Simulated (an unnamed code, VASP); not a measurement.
**Ag: VASP beside the unnamed code**

File POSCAR:

```
Ag
1.0
    0.0000000000      2.8449690438      2.8449690438
    2.8449690438      0.0000000000      2.8449690438
    2.8449690438      2.8449690438      0.0000000000
Ag
2
Direct
    0.1250000000      0.1250000000      0.1250000000
    0.8750000000      0.8750000000      0.8750000000
```

The input INCAR.step1:

```
  PREC = Accurate
  ENCUT = 600
  ISMEAR = -1
  SIGMA = 0.1
  LREAL = F
  LASPH = T
  NELM = 100
  GGA = PE
  ALGO = Normal
  EDIFF = 1E-4
  LWAVE = T
  LCHARG = F
```

File INCAR.step2:

```
  PREC = Accurate
  ENCUT = 600
  EDIFF = 1E-6
  ISMEAR = -1
  SIGMA = 0.1
  LREAL = F
  LASPH = T
  NELM = 100
  ALGO = Normal
  ISIF = 3
  LWAVE = F
  LCHARG = F
  METAGGA = R2SCAN
  LMIXTAU = T
  IBRION = 2
  NSW = 80
  EDIFFG = -0.01
  ISTART = 1
```

File KPOINTS:

```
regular mesh
0
Gamma
  10 10 10
```

Input for the unnamed code:

```yaml
crystal:
  lattice:
    - [0.0, 2.8449690438, 2.8449690438]
    - [2.8449690438, 0.0, 2.8449690438]
    - [2.8449690438, 2.8449690438, 0.0]
  atoms:
    - { symbol: Ag, position: [0.125, 0.125, 0.125] }
    - { symbol: Ag, position: [0.875, 0.875, 0.875] }
hamiltonian:
  xc: r2scan
  pseudopotentials:
    kind: paw
    paw:
      Ag: "pseudopotentials/Ag.paw"
basis:
  ecutwfc: 500
  fft_grid_basis: typed
kpoints:
  mp_grid: { grid: [10, 10, 10], shift: [0, 0, 0] }
magnetization:
  spin_polarized: false
scf:
  occupations: { method: fermi_dirac, width: 0.1 }
relax:
  max_steps: 60
  f_tol: 0.01
  cell: {}
```

Alike in both runs: task relaxation of cell and atoms; functional r2SCAN; k mesh 10 × 10 × 10; occupations fermi-dirac, width 0.1 eV; no spin polarisation.

|  | VASP | unnamed code |
| --- | --- | --- |
| version | VASP 6.6.1 | unnamed code |
| potentials or method | VASP PAW PBE potentials, release 64 (Ag), cutoff 600 eV | plane waves (500 eV) with PAW, scalar-relativistic |
| valence electrons in the cell | 22 | 38 |

|  | VASP | unnamed code | unnamed code less VASP |
| --- | --- | --- | --- |
| relaxed volume (Å³/atom) | 28.35 | 28.30 | -0.056 |
| relaxed length of the cell vector where the two differ most in proportion (Å) | 4.312 | 4.310 | -0.0028 |

VASP's potentials were made for PBE, not for r2SCAN. VASP's potentials hold 22 valence electrons a cell and the unnamed code's 38, so a difference there can come from the potentials and not from the codes.

Noted on VASP's run: the volume moved by over 15 %.

Cost of the runs:

|  | VASP | unnamed code |
| --- | --- | --- |
| wall time | not given | 54 s |
| run on | 1 core | 1 thread |
| processor | Intel Xeon 6975P-C (Granite Rapids) | Intel Xeon Platinum 8259CL (Skylake/Cascade Lake) |
| launch command | `mpirun -np 1 vasp_std > vasp.out` | `dft run input.yaml --threads 1 --pin off --max-ram 3584MiB --backend cpu --events-out ev --progress --plain --runs-dir out` |

Each run was timed once on a host shared with other jobs, which can slow it. The unnamed code's time covers its whole relaxation, of 8 steps. The unnamed code was a development build. These times show the scale of the cost.
